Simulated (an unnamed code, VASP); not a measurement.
Two plane-wave programs on Na3Al

```
Na Al
1.0
     0.00000    3.83300    3.83300
     3.83300    0.00000    3.83300
     3.83300    3.83300    0.00000
Na Al
3 1
Direct
  0.25000 0.25000 0.25000
  0.74348 0.74348 0.75652
  0.50000 0.50000 0.50000
  0.00000 0.00000 0.00000
```

Alike in both runs: task single point; functional PBEsol; k mesh 5 × 5 × 5; occupations fermi-dirac, width 0.1 eV; no spin polarisation.

|  | VASP | unnamed code |
| --- | --- | --- |
| version | VASP 6.6.1 | unnamed code |
| potentials or method | VASP PAW PBE potentials, release 64 (Na_pv, Al), cutoff 520 eV | plane waves, PAW |
| valence electrons in the cell | 24 | 30 |

```csv
,VASP,unnamed code,unnamed code less VASP
rms of the force components (eV/Å),0.024,0.024,-0.0001
```

VASP's potentials were made for PBE, not for PBEsol. Atom by atom the forces differ by 0.000 eV/Å (rms over components). VASP's potentials hold 24 valence electrons a cell and the unnamed code's 30, so a difference there can come from the potentials and not from the codes.
